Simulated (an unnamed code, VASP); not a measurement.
## One calculation of AlCu5, two programs

```
CELL_PARAMETERS angstrom
3.89158 0.00000 0.00000
-1.94579 3.37021 0.00000
0.00000 0.00000 6.13219
ATOMIC_POSITIONS crystal
Al 0.00000 0.00000 0.00000
Cu 0.50000 0.00000 0.50000
Cu 0.00000 0.50000 0.50000
Cu 0.50000 0.50000 0.50000
Cu 0.00000 0.00000 0.67715
Cu 0.00000 0.00000 0.32285
```

Alike in both runs: task relaxation of cell and atoms; functional PBE; k mesh 6 × 6 × 4; occupations gaussian, width 0.1 eV; no spin polarisation.

|  | VASP | unnamed code |
| --- | --- | --- |
| version | VASP 6.6.1 | unnamed code |
| potentials or method | VASP PAW PBE potentials, release 64 (Al, Cu), cutoff 600 eV | scalar-relativistic, plane waves, PAW |
| valence electrons in the cell | 58 | 98 |

The unnamed code gave:

- gap on the k mesh at the Fermi level, each at its own relaxed structure (eV): none
- relaxed volume (Å³/atom): 22.48
- relaxed cell length with the largest relative difference (Å): 4.745

Question: Which values does VASP return?

Answer: gap on the k mesh at the Fermi level, each at its own relaxed structure (eV): none; relaxed volume (Å³/atom): 22.41; relaxed cell length with the largest relative difference (Å): 4.739.

A gap of «none» marks a metal or a gap that the smearing closes. VASP's potentials hold 58 valence electrons a cell and the unnamed code's 98, so a difference there can come from the potentials and not from the codes.

Noted on VASP's run: the volume moved by over 15 %.

Time and hardware:

|  | VASP | unnamed code |
| --- | --- | --- |
| wall time | not given | 231 s |
| run on | 1 core | 1 thread |
| processor | Intel Xeon Platinum 8488C (Sapphire Rapids) | Intel Xeon at 2.5 GHz (Skylake/Cascade Lake) |
| launch command | `mpirun -np 1 vasp_std > vasp.out` | `dft run input.yaml --threads 1 --pin off --max-ram 2560MiB --backend cpu --events-out ev --progress --plain --runs-dir out` |

Each run was timed once on a shared host, so it is rough. The unnamed code's time covers its whole relaxation, of 13 steps. The unnamed code was a development build.
